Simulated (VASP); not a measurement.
A run of VASP 6.6.1:

Contents of POSCAR:

```
SbPt
1.0
    4.1078823880      0.0000000000      0.0000000000
   -2.0539411940      3.5575305037      0.0000000000
    0.0000000000      0.0000000000      5.5310770239
Sb Pt
2 2
Direct
    0.3333333333      0.6666666667      0.2500000000
    0.6666666667      0.3333333333      0.7500000000
    0.0000000000      0.0000000000      0.0000000000
    0.0000000000      0.0000000000      0.5000000000
```

Contents of INCAR.step1:

```
PREC     = Accurate       # precision mode
ENCUT    = 520            # plane-wave cutoff, eV
ISMEAR   = 0              # smearing method
SIGMA    = 0.05           # smearing width, eV
LREAL    = False          # projectors in reciprocal space
LASPH    = True           # aspherical terms in the spheres
NELM     = 60             # most SCF steps
NBANDS   = 23             # bands
GGA      = PE             # functional
ALGO     = Normal         # electronic algorithm
EDIFF    = 1E-4           # SCF threshold, eV
LWAVE    = True           # write WAVECAR
LCHARG   = False          # write CHGCAR
```

INCAR.step2

```
PREC     = Accurate       # precision mode
ENCUT    = 520            # plane-wave cutoff, eV
EDIFF    = 1E-6           # SCF threshold, eV
ISMEAR   = 0              # smearing method
SIGMA    = 0.05           # smearing width, eV
LREAL    = False          # projectors in reciprocal space
LASPH    = True           # aspherical terms in the spheres
NELM     = 60             # most SCF steps
ALGO     = Normal         # electronic algorithm
ISIF     = 2              # what is computed and relaxed
LWAVE    = False          # write WAVECAR
LCHARG   = True           # write CHGCAR
METAGGA  = R2SCAN         # meta-GGA
LMIXTAU  = True         
LELF     = True           # ELF
LVHAR    = True         
NBANDS   = 23             # bands
ISTART   = 1
```

The input KPOINTS:

```
Automatic mesh
0
Gamma
  6 6 4
```

Potentials or basis: VASP PAW PBE potentials, release 64 (Sb, Pt).

The run is started by

```console
$ cat potpaw_PBE.64/Sb/POTCAR potpaw_PBE.64/Pt/POTCAR > POTCAR
$ cp INCAR.step1 INCAR
$ mpirun -np 1 vasp_std > vasp.out
$ cp INCAR.step2 INCAR
$ mpirun -np 1 vasp_std > vasp.out
```

Hardware: 1 thread of Oxide Virtual Turin-like Processor, on a shared host.

How long does it take, and how much memory?

Run time: 4 min on 1 thread of Oxide Virtual Turin-like Processor, with other jobs on the host, peak memory 0.18 GiB. Counts: k points 21.
